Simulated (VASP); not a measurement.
Wanted: the native input for a VASP 6.6.1 run.

```
Task                   : single point
Functional             : PBE
Potentials or basis    : VASP PAW PBE potentials, release 64 (Si, Pd, W_sv)
Cutoff                 : 500 eV
k mesh                 : 4 × 4 × 3
Occupations            : gaussian, width 0.2 eV
Spin                   : no spin polarisation
Dipole correction      : no
Further INCAR settings : ALGO = Normal; EDIFF = 1e-06; NBANDS = 39
```

The structure of Si5PdW2 lies in POSCAR:

```
Si5PdW2
1.0
    4.3189159575      0.0000000000      0.0000000000
    0.0000000000      4.3189159575      0.0000000000
    0.0000000000      0.0000000000      6.1326621285
Si Pd W
5 1 2
Direct
    0.5000000000      0.0000000000      0.2476535743
    0.0000000000      0.5000000000      0.2476535743
    0.5000000000      0.0000000000      0.7523464257
    0.0000000000      0.5000000000      0.7523464257
    0.0000000000      0.0000000000      0.0000000000
    0.5000000000      0.5000000000      0.5000000000
    0.5000000000      0.5000000000      0.0000000000
    0.0000000000      0.0000000000      0.5000000000
```

The cell was generated, and may not be a known phase.

One way to write it, as run:

INCAR

```
PREC     = Accurate       # precision mode
ENCUT    = 500            # plane-wave cutoff, eV
EDIFF    = 1E-6           # SCF threshold, eV
ISMEAR   = 0              # smearing method
SIGMA    = 0.2            # smearing width, eV
LREAL    = False          # projectors in reciprocal space
LASPH    = True           # aspherical terms in the spheres
NELM     = 120            # most SCF steps
ALGO     = Normal         # electronic algorithm
ISIF     = 2              # what is computed and relaxed
LWAVE    = False          # write WAVECAR
LCHARG   = False          # write CHGCAR
GGA      = PE             # functional
NBANDS   = 39             # bands
GGA_COMPAT= False
```

KPOINTS

```
regular mesh
0
Gamma
  4 4 3
```

Potentials or basis: VASP PAW PBE potentials, release 64 (Si, Pd, W_sv).

Launch:

```bash
$ cat potpaw_PBE.64/Si/POTCAR potpaw_PBE.64/Pd/POTCAR potpaw_PBE.64/W_sv/POTCAR > POTCAR
$ mpirun -np 1 vasp_std > vasp.out
```

Results of the run:

```yaml
Pressure: -0.1 GPa
Largest_force: 0.078 eV/Å
Band_gap_on_the_k_mesh: zero (bands 29 and 30 overlap by 0.86 eV)
```

Caveat: the k points lie up to 0.36 Å⁻¹ apart, too coarse for converged energies and pressures of a metal; spin-orbit coupling is left out, which moves the levels of the heavy elements.

Run time: 81 s on 1 thread of Intel Xeon 8481C (shared host), peak memory 0.23 GiB.
